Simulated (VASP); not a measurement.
Here is a VASP 6.6.1 calculation.

File INCAR:

```
ALGO = Normal
EDIFF = 1E-6
ENCUT = 500
GGA = PE
GGA_COMPAT = F
ISIF = 2
ISMEAR = 0
LASPH = T
LCHARG = F
LREAL = F
LWAVE = F
NBANDS = 8
NELM = 120
PREC = Accurate
SIGMA = 0.1
```

KPOINTS

```
k-points
0
Gamma
  18 18 18
```

The input POSCAR:

```
Al
1.0
    0.0000000000      2.0204029284      2.0204029284
    2.0204029284      0.0000000000      2.0204029284
    2.0204029284      2.0204029284      0.0000000000
Al
1
Direct
    0.0000000000      0.0000000000      0.0000000000
```

Potentials or basis: VASP PAW PBE potentials, release 64 (Al).

Launch:

```sh
$ cat potpaw_PBE.64/Al/POTCAR > POTCAR
$ mpirun -np 1 vasp_std > vasp.out
```

(1) Estimate the pressure.

(2) What does it give for the band gap on the k mesh?

## Answers

(1) 0.0 GPa.

(2) zero (an odd number of electrons rules out a gap without spin polarisation).

Run time: the PBE single point behind this took 10 s (wall time) on one MPI rank of Intel Xeon 8481C. The host was shared with other jobs, which can slow a run.
